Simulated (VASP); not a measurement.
# Rb in VASP: single point with PBE

Aim: the single point of Rb with PBE.

Program: VASP 6.6.1. These are calculated values, not measurements. Logs are shortened: lines on timing, memory, paths and dates and some standing lists are left out, and cuts for length are marked.

## (1) The cell of the first run

The cell holds a sublattice, 1 atom: a = 4.091 Å, b = 4.091 Å, c = 4.091 Å, α = 90.00°, β = 90.00°, γ = 90.00°.

## (2) Single point, PBE

Contents of INCAR:

```
PREC = Accurate
ENCUT = 400
EDIFF = 1E-6
ISMEAR = 0
SIGMA = 0.1
LREAL = F
LASPH = T
NELM = 120
ALGO = Normal
ISIF = 2
LWAVE = F
LCHARG = F
GGA = PE
NBANDS = 10
GGA_COMPAT = F
```

Contents of KPOINTS:

```
Automatic mesh
0
Gamma
  6 6 6
```

Contents of POSCAR:

```
Rb
1.0
    4.0905400000      0.0000000000      0.0000000000
    0.0000000000      4.0905400000      0.0000000000
    0.0000000000      0.0000000000      4.0905400000
Rb
1
Direct
    0.0000000000      0.0000000000      0.0000000000
```

Potentials or basis: VASP PAW PBE potentials, release 64 (Rb_sv).

Command:

```bash
$ cat potpaw_PBE.64/Rb_sv/POTCAR > POTCAR
$ mpirun -np 1 vasp_std > vasp.out
```

OUTCAR:

```text
PREC = Accurate
   ENCUT = 400
   EDIFF = 1E-6
   ISMEAR = 0
   LREAL = F
   LASPH = T
   NELM = 120
   ISIF = 2
   GGA = PE

 ion  position               nearest neighbor table
   1  0.000  0.000  0.000-

  LATTYP: Found a simple cubic cell.
 ALAT       =     4.0905400000

  Lattice vectors:

 A1 = (   4.0905400000,   0.0000000000,   0.0000000000)
 A2 = (   0.0000000000,   4.0905400000,   0.0000000000)
 A3 = (   0.0000000000,   0.0000000000,   4.0905400000)

Analysis of symmetry for initial positions (statically):
=====================================================================
 Subroutine PRICEL returns:
 Original cell was already a primitive cell.

 Routine SETGRP: Setting up the symmetry group for a
 simple cubic supercell.

 Subroutine GETGRP returns: Found 48 space group operations
 (whereof 48 operations were pure point group operations)
 out of a pool of 48 trial point group operations.

The static configuration has the point symmetry O_h .

Analysis of symmetry for dynamics (positions and initial velocities):
=====================================================================
 Subroutine PRICEL returns:
 Original cell was already a primitive cell.

 Routine SETGRP: Setting up the symmetry group for a
 simple cubic supercell.

 Subroutine GETGRP returns: Found 48 space group operations
 (whereof 48 operations were pure point group operations)
 out of a pool of 48 trial point group operations.

The dynamic configuration has the point symmetry O_h .

 Subroutine INISYM returns: Found 48 space group operations
 (whereof 48 operations are pure point group operations),
 and found     1 'primitive' translations

----------------------------------------------------------------------------------------

                                     Primitive cell

  volume of cell :      68.4450

  direct lattice vectors                    reciprocal lattice vectors
     4.090540000  0.000000000  0.000000000     0.244466501  0.000000000  0.000000000
     0.000000000  4.090540000  0.000000000     0.000000000  0.244466501  0.000000000
     0.000000000  0.000000000  4.090540000     0.000000000  0.000000000  0.244466501

  length of vectors
     4.090540000  4.090540000  4.090540000     0.244466501  0.244466501  0.244466501

  position of ions in fractional coordinates (direct lattice)
     0.000000000  0.000000000  0.000000000
[... 73 lines left out ...]
   EDIFFG = 0.1E-04   stopping-criterion for IOM
   NSW    =      0    number of steps for IOM
   IBRION =     -1    ionic relax: 0-MD 1-quasi-New 2-CG
   NFREE  =      0    steps in history (QN), initial steepest desc. (CG)
   ISIF   =      2    stress and relaxation
   ISYM   =      2    0-nonsym 1-usesym 2-fastsym
   POTIM  = 0.5000    time-step for ionic-motion
   TEBEG  =    0.0;   TEEND  =   0.0 temperature during run
   PSTRESS=    0.0 pullay stress
   NELECT =       9.0000    total number of electrons
   NUPDOWN=      -1.0000    fix difference up-down
   EMIN   =  10.00;   EMAX   =-10.00  energy-range for DOS
   EFERMI =   0.00;   METHOD = LEGACY
   ISMEAR =     0;   SIGMA  =   0.10  broadening in eV -4-tet -1-fermi 0-gaus
   EFERMI_NEDOS =   21; number of points for ismear=-14 and -15
   IALGO  =     38    algorithm
   IMIX   =      4    mixing-type and parameters
     AMIX     =   0.40;   BMIX     =  1.00
     AMIX_MAG =   1.60;   BMIX_MAG =  1.00
  volume/ion in A,a.u.               =      68.45       461.89
  Fermi-wavevector in a.u.,A,eV,Ry     =   0.832482  1.573163  9.429202  0.693027
  Thomas-Fermi vector in A             =   1.945546
   LORBIT       =      0    0 simple, 1 ext, 2 COOP (PROOUT), +10 PAW based schemes
   GGA     = PE    functional components
   LHFCALC =     F    Hartree Fock is set to
   AEXX    =    0.0000 exact exchange contribution
   IVDW    =     0    specifies the selected vdW correction
   LEPSILON=     F    determine dielectric tensor
   LRPA    =     F    only Hartree local field effects (RPA)
 non-spin polarized calculation
 Gauss-broadening in eV      SIGMA  =   0.10
  energy-cutoff  :      400.00
  volume of cell :       68.45
 maximum number of plane-waves:      1261
 NGX is ok and might be reduce to    28
   NGX = 13   NGY = 13   NGZ = 13

 number of electron       8.9999999 magnetization

 Free energy of the ion-electron system (eV)
  ---------------------------------------------------
  ext. energy  EPLUGINS =         0.00000000
  ---------------------------------------------------
  free energy    TOTEN  =        -0.73112564 eV

  energy without entropy =       -0.72475102  energy(sigma->0) =       -0.72793833

 E-fermi :   0.8571     XC(G=0):  -6.2012

 val. band max:        0.8570595088   @ k =   0.3333   0.3333   0.1667
 cond. band min:       1.0621593113   @ k =   0.5000   0.1667   0.0000
 fundamental gap:      0.2050998026
 Fermi energy:         0.8571086849

 k-point     1 :       0.0000    0.0000    0.0000
  band No.  band energies     occupation
      1     -28.2696      2.00000
      2     -12.2108      2.00000
      3     -12.2108      2.00000
      4     -12.2108      2.00000
      5      -1.5656      2.00000
      6       3.0481      0.00000
      7       3.0481      0.00000
      8       7.6237      0.00000
      9       7.6238      0.00000
     10       7.6271      0.00000
[... 235 lines left out ...]
 k-point    20 :       0.5000    0.5000    0.5000
  band No.  band energies     occupation
      1     -28.2088      2.00000
      2     -12.4665      2.00000
      3     -12.4665      2.00000
      4     -12.4665      2.00000
      5       2.4246      0.00000
      6       2.4246      0.00000
      7       2.4246      0.00000
      8       4.7682      0.00000
      9       6.5727      0.00000
     10       6.5727      0.00000

------------------------ aborting loop because EDIFF is reached ----------------------------------------

  FORCE on cell =-STRESS in cart. coord.  units (eV):
  Direction    XX          YY          ZZ          XY          YZ          ZX
  --------------------------------------------------------------------------------------
  -------------------------------------------------------------------------------------
  Total        0.6489095      0.6489095      0.6489095      0.0000000      0.0000000     -0.0000000
  in kB       15.1898255     15.1898255     15.1898255      0.0000000      0.0000000     -0.0000000
  external PRESSURE =      15.1898255 kB  Pullay stress =       0.0000000 kB

 VOLUME and BASIS-vectors are now :
 -----------------------------------------------------------------------------
  energy-cutoff  :      400.00
  volume of cell :       68.45
      direct lattice vectors                 reciprocal lattice vectors
     4.090540000  0.000000000  0.000000000     0.244466501  0.000000000  0.000000000
     0.000000000  4.090540000  0.000000000     0.000000000  0.244466501  0.000000000
     0.000000000  0.000000000  4.090540000     0.000000000  0.000000000  0.244466501

 POSITION                                       TOTAL-FORCE (eV/Angst)
 -----------------------------------------------------------------------------------
      0.00000      0.00000      0.00000         0.000000      0.000000      0.000000
 -----------------------------------------------------------------------------------
    total drift:                               -0.000000      0.000000     -0.000000

  FREE ENERGIE OF THE ION-ELECTRON SYSTEM (eV)
  ---------------------------------------------------
  free  energy   TOTEN  =        -0.7311256417 eV

  energy  without entropy=       -0.7247510234  energy(sigma->0) =       -0.72793833
```

OSZICAR:

```text
N       E                     dE             d eps       ncg     rms          rms(c)
DAV:   1     0.337418885123E+02    0.33742E+02   -0.31786E+03   400   0.559E+02
DAV:   2     0.125228819772E+01   -0.32490E+02   -0.31632E+02   442   0.117E+02
DAV:   3    -0.672727322546E+00   -0.19250E+01   -0.19085E+01   520   0.268E+01
DAV:   4    -0.734130649162E+00   -0.61403E-01   -0.61390E-01   548   0.441E+00
DAV:   5    -0.735721458873E+00   -0.15908E-02   -0.15907E-02   538   0.562E-01    0.179E+00
DAV:   6    -0.732305096094E+00    0.34164E-02   -0.49873E-03   530   0.383E-01    0.112E+00
DAV:   7    -0.731084369742E+00    0.12207E-02   -0.96259E-03   482   0.523E-01    0.937E-02
DAV:   8    -0.731120700162E+00   -0.36330E-04   -0.67123E-04   506   0.192E-01    0.187E-02
DAV:   9    -0.731125751406E+00   -0.50512E-05   -0.20695E-05   484   0.310E-02    0.119E-02
DAV:  10    -0.731125641741E+00    0.10966E-06   -0.44762E-06   584   0.111E-02
   1 F= -.73112564E+00 E0= -.72793833E+00  d E =-.637462E-02
```

stdout:

```text
POSCAR found type information on POSCAR Rb
 POSCAR found :  1 types and       1 ions
 scaLAPACK will be used
 LDA part: xc-table for (Slater+PW92), standard interpolation
 POSCAR, INCAR and KPOINTS ok, starting setup
 FFT: planning ... GRIDC
 FFT: planning ... GRID_SOFT
 FFT: planning ... GRID
 WAVECAR not read
 entering main loop
```

Wall time 3.3 s (1 thread of Intel Xeon 6975P-C (Granite Rapids), shared host); peak memory 0.15 GiB.

What came out:

```
Free energy            : -0.7311 eV
Pressure               : 1.5 GPa
Band gap on the k mesh : zero (an odd number of electrons rules out a gap without spin polarisation)
```

Levels at points of the mesh, in eV from the Fermi level:
| k point | band 1 | band 2 | band 3 | band 4 | band 5 | band 6 | band 7 | band 8 |
| --- | --- | --- | --- | --- | --- | --- | --- | --- |
| (0.00, 0.00, 0.00) | -29.13 | -13.07 | -13.07 | -13.07 | -2.42 | 2.19 | 2.19 | 6.77 |
| (0.50, 0.00, 0.00) | -29.11 | -13.43 | -13.04 | -13.04 | -0.18 | 0.37 | 2.92 | 4.45 |
| (0.50, 0.50, 0.00) | -29.09 | -13.37 | -13.37 | -13.00 | 0.32 | 2.03 | 2.81 | 2.81 |
| (0.50, 0.50, 0.50) | -29.07 | -13.32 | -13.32 | -13.32 | 1.57 | 1.57 | 1.57 | 3.91 |
